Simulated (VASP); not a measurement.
A run of VASP 6.6.1 is set up as follows.

INCAR

```
PREC = Accurate ; ENCUT = 600
EDIFF = 1E-6 ; ISMEAR = 0
SIGMA = 0.02 ; LREAL = Auto
LASPH = T ; NELM = 100
ALGO = Normal ; ISIF = 3
LWAVE = F ; LCHARG = F
GGA = PE ; IBRION = 2
NSW = 100 ; EDIFFG = -0.01
```

File KPOINTS:

```
Automatic mesh
0
Gamma
  4 4 4
```

POSCAR

```
Tl2ZnCdC6N6
1.0
    0.0000000000      5.7062500666      5.7062500666
    5.7062500666      0.0000000000      5.7062500666
    5.7062500666      5.7062500666      0.0000000000
Zn Tl Cd C N
1 2 1 6 6
Direct
    0.5000000000      0.5000000000      0.5000000000
    0.2500000000      0.2500000000      0.2500000000
    0.7500000000      0.7500000000      0.7500000000
    0.0000000000      0.0000000000      0.0000000000
    0.7894669156      0.2105330844      0.2105330844
    0.2105330844      0.7894669156      0.2105330844
    0.2105330844      0.2105330844      0.7894669156
    0.2105330844      0.7894669156      0.7894669156
    0.7894669156      0.2105330844      0.7894669156
    0.7894669156      0.7894669156      0.2105330844
    0.6869596665      0.3130403335      0.3130403335
    0.3130403335      0.6869596665      0.3130403335
    0.3130403335      0.3130403335      0.6869596665
    0.3130403335      0.6869596665      0.6869596665
    0.6869596665      0.3130403335      0.6869596665
    0.6869596665      0.6869596665      0.3130403335
```

Potentials or basis: VASP PAW PBE potentials, release 64 (Zn, Tl_d, Cd, C, N).

Launch:

```bash
$ cat potpaw_PBE.64/Zn/POTCAR potpaw_PBE.64/Tl_d/POTCAR potpaw_PBE.64/Cd/POTCAR potpaw_PBE.64/C/POTCAR potpaw_PBE.64/N/POTCAR > POTCAR
$ mpirun -np 1 vasp_std > vasp.out
```

(1) Estimate the band gap on the k mesh.

(2) What does it give for the relaxed volume?

(3) Estimate the relaxed cell.

(4) Estimate the space group after relaxing (to 0.1 Å).

Answers

(1) 2.53 eV.

(2) 23.37 Å³/atom.

(3) a = 8.086 Å, b = 8.086 Å, c = 8.086 Å, α = 60.00°, β = 60.00°, γ = 60.00°.

(4) Fm-3m (No. 225).

Caveat: spin-orbit coupling is left out, which moves the levels of the heavy elements.

Cost: the PBE cell relaxation behind this (16 atoms in its input) took 38 min of wall time on one MPI rank of Intel Xeon Platinum 8488C (Sapphire Rapids). The host was shared with other jobs.
